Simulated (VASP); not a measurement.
# Be2Sb (Fm-3m) in VASP: single point with PBE

Aim: the single point of Be2Sb with PBE.

Program: VASP 6.6.1. These are calculated values, not measurements. Logs are shortened: lines on timing, memory, paths and dates and some standing lists are left out, and cuts for length are marked.

## 1. The cell of the first run

Symmetry: Fm-3m, No. 225, cubic system. The conventional cell has a = 5.490 Å, b = 5.490 Å, c = 5.490 Å, α = 90.00°, β = 90.00°, γ = 90.00°. Within 3.1 Å of Be (site symmetry -43m) lie 4 Sb at 2.38 Å and 6 Be at 2.74 Å. Within 3.1 Å of Sb (site symmetry m-3m) lie 8 Be at 2.38 Å.

## 2. Single point, PBE

INCAR

```
ALGO = Normal ; EDIFF = 1E-6
ENCUT = 600 ; GGA = PE
GGA_COMPAT = False ; ISIF = 2
ISMEAR = -1 ; LASPH = True
LCHARG = False ; LREAL = False
LWAVE = False ; NBANDS = 12
NELM = 120 ; PREC = Accurate
SIGMA = 0.0102
```

KPOINTS

```
k-points
0
Gamma
  8 8 8
```

POSCAR

```
Be2Sb
1.0
    0.0000000000      2.7448070000      2.7448070000
    2.7448070000      0.0000000000      2.7448070000
    2.7448070000      2.7448070000      0.0000000000
Be Sb
2 1
Direct
    0.2500000000      0.2500000000      0.2500000000
    0.7500000000      0.7500000000      0.7500000000
    0.0000000000      0.0000000000      0.0000000000
```

Potentials or basis: VASP PAW PBE potentials, release 64 (Be, Sb).

Launch:

```
$ cat potpaw_PBE.64/Be/POTCAR potpaw_PBE.64/Sb/POTCAR > POTCAR
$ mpirun -np 1 vasp_std > vasp.out
```

OUTCAR:

```text
EDIFF = 1E-6
   ENCUT = 600
   GGA = PE
   ISIF = 2
   ISMEAR = -1
   LASPH = True
   LREAL = False
   NELM = 120
   PREC = Accurate

 ion  position               nearest neighbor table
   1  0.250  0.250  0.250-   3 2.38   3 2.38   3 2.38   3 2.38
   2  0.750  0.750  0.750-   3 2.38   3 2.38   3 2.38   3 2.38
   3  0.000  0.000  0.000-   2 2.38   2 2.38   2 2.38   1 2.38   2 2.38   1 2.38   1 2.38   1 2.38

  LATTYP: Found a face centered cubic cell.
 ALAT       =     5.4896140000

  Lattice vectors:

 A1 = (   0.0000000000,   2.7448070000,   2.7448070000)
 A2 = (   2.7448070000,   0.0000000000,   2.7448070000)
 A3 = (   2.7448070000,   2.7448070000,   0.0000000000)

Analysis of symmetry for initial positions (statically):
=====================================================================
 Subroutine PRICEL returns:
 Original cell was already a primitive cell.

 Routine SETGRP: Setting up the symmetry group for a
 face centered cubic supercell.

 Subroutine GETGRP returns: Found 48 space group operations
 (whereof 48 operations were pure point group operations)
 out of a pool of 48 trial point group operations.

The static configuration has the point symmetry O_h .

Analysis of symmetry for dynamics (positions and initial velocities):
=====================================================================
 Subroutine PRICEL returns:
 Original cell was already a primitive cell.

 Routine SETGRP: Setting up the symmetry group for a
 face centered cubic supercell.

 Subroutine GETGRP returns: Found 48 space group operations
 (whereof 48 operations were pure point group operations)
 out of a pool of 48 trial point group operations.

The dynamic configuration has the point symmetry O_h .

 Subroutine INISYM returns: Found 48 space group operations
 (whereof 48 operations are pure point group operations),
 and found     1 'primitive' translations

----------------------------------------------------------------------------------------

                                     Primitive cell

  volume of cell :      41.3586

  direct lattice vectors                    reciprocal lattice vectors
     0.000000000  2.744807000  2.744807000    -0.182162170  0.182162170  0.182162170
     2.744807000  0.000000000  2.744807000     0.182162170 -0.182162170  0.182162170
     2.744807000  2.744807000  0.000000000     0.182162170  0.182162170 -0.182162170

  length of vectors
     3.881743285  3.881743285  3.881743285     0.315514134  0.315514134  0.315514134

  position of ions in fractional coordinates (direct lattice)
     0.250000000  0.250000000  0.250000000
     0.750000000  0.750000000  0.750000000
[... 92 lines left out ...]
   EMIN   =  10.00;   EMAX   =-10.00  energy-range for DOS
   EFERMI =   0.00;   METHOD = LEGACY
   ISMEAR =    -1;   SIGMA  =   0.01  broadening in eV -4-tet -1-fermi 0-gaus
   EFERMI_NEDOS =   21; number of points for ismear=-14 and -15
   IALGO  =     38    algorithm
   IMIX   =      4    mixing-type and parameters
     AMIX     =   0.40;   BMIX     =  1.00
     AMIX_MAG =   1.60;   BMIX_MAG =  1.00
  volume/ion in A,a.u.               =      13.79        93.03
  Fermi-wavevector in a.u.,A,eV,Ry     =   0.984692  1.860799 13.192465  0.969619
  Thomas-Fermi vector in A             =   2.115944
   LORBIT       =      0    0 simple, 1 ext, 2 COOP (PROOUT), +10 PAW based schemes
   GGA     = PE    functional components
   LHFCALC =     F    Hartree Fock is set to
   AEXX    =    0.0000 exact exchange contribution
   IVDW    =     0    specifies the selected vdW correction
   LEPSILON=     F    determine dielectric tensor
   LRPA    =     F    only Hartree local field effects (RPA)
 non-spin polarized calculation
  energy-cutoff  :      600.00
  volume of cell :       41.36
 maximum number of plane-waves:      1411
   NGX = 15   NGY = 15   NGZ = 15

 number of electron       9.0000000 magnetization

 Free energy of the ion-electron system (eV)
  ---------------------------------------------------
  ext. energy  EPLUGINS =         0.00000000
  ---------------------------------------------------
  free energy    TOTEN  =        -8.91773224 eV

  energy without entropy =       -8.91683670  energy(sigma->0) =       -8.91728447

 E-fermi :   9.5329     XC(G=0): -10.3850

 val. band max:        9.5038106741   @ k =   0.5000   0.1250   0.0000
 cond. band min:       9.5401285856   @ k =   0.5000   0.3750   0.0000
 fundamental gap:      0.0363179116
 Fermi energy:         9.5328734397

 k-point     1 :       0.0000    0.0000    0.0000
  band No.  band energies     occupation
      1      -4.8623      2.00000
      2       8.4195      2.00000
      3       8.4195      2.00000
      4       8.4195      2.00000
      5       9.0630      2.00000
      6       9.0630      2.00000
      7       9.0630      2.00000
      8      13.1655      0.00000
      9      13.4561      0.00000
     10      14.3737      0.00000
     11      14.3737      0.00000
     12      14.3737      0.00000
[... 331 lines left out ...]
 k-point    24 :      -0.3750    0.2500    0.1250
  band No.  band energies     occupation
      1      -2.3964      2.00000
      2       1.0950      2.00000
      3       3.8911      2.00000
      4       4.8572      2.00000
      5      10.2506      0.00000
      6      10.4872      0.00000
      7      13.2664      0.00000
      8      14.7871      0.00000
      9      14.7882      0.00000
     10      15.4174      0.00000
     11      18.6178      0.00000
     12      19.1283      0.00000

 [... further k-points ...]

------------------------ aborting loop because EDIFF is reached ----------------------------------------

  FORCE on cell =-STRESS in cart. coord.  units (eV):
  Direction    XX          YY          ZZ          XY          YZ          ZX
  --------------------------------------------------------------------------------------
  -------------------------------------------------------------------------------------
  Total        6.1112410      6.1112410      6.1112410      0.0000000     -0.0000000     -0.0000000
  in kB      236.7415908    236.7415908    236.7415908      0.0000000     -0.0000000     -0.0000000
  external PRESSURE =     236.7415908 kB  Pullay stress =       0.0000000 kB

 VOLUME and BASIS-vectors are now :
 -----------------------------------------------------------------------------
  energy-cutoff  :      600.00
  volume of cell :       41.36
      direct lattice vectors                 reciprocal lattice vectors
     0.000000000  2.744807000  2.744807000    -0.182162170  0.182162170  0.182162170
     2.744807000  0.000000000  2.744807000     0.182162170 -0.182162170  0.182162170
     2.744807000  2.744807000  0.000000000     0.182162170  0.182162170 -0.182162170

 POSITION                                       TOTAL-FORCE (eV/Angst)
 -----------------------------------------------------------------------------------
      1.37240      1.37240      1.37240         0.000000      0.000000      0.000000
      4.11721      4.11721      4.11721        -0.000000     -0.000000      0.000000
      0.00000      0.00000      0.00000        -0.000000     -0.000000     -0.000000
 -----------------------------------------------------------------------------------
    total drift:                               -0.000000      0.000000     -0.000000

  FREE ENERGIE OF THE ION-ELECTRON SYSTEM (eV)
  ---------------------------------------------------
  free  energy   TOTEN  =        -8.9177322428 eV

  energy  without entropy=       -8.9168366987  energy(sigma->0) =       -8.91728447
```

stdout:

```text
POSCAR found type information on POSCAR BeSb
 POSCAR found :  2 types and       3 ions
 scaLAPACK will be used
 LDA part: xc-table for (Slater+PW92), standard interpolation
 POSCAR, INCAR and KPOINTS ok, starting setup
 FFT: planning ... GRIDC
 FFT: planning ... GRID_SOFT
 FFT: planning ... GRID
 WAVECAR not read
 entering main loop
```

It took 18 s on 1 thread of Intel Xeon 8481C, shared host; peak memory 0.18 GiB.

What came out:

- Free energy: -8.9177 eV
- Pressure: 23.7 GPa
- Band gap on the k mesh: zero (an odd number of electrons rules out a gap without spin polarisation)

Caveat: the cell stands under pressure; spin-orbit coupling is left out, which moves the levels of the heavy elements.

The gap in the log of VASP goes by the Fermi energy; the results here count the filled bands.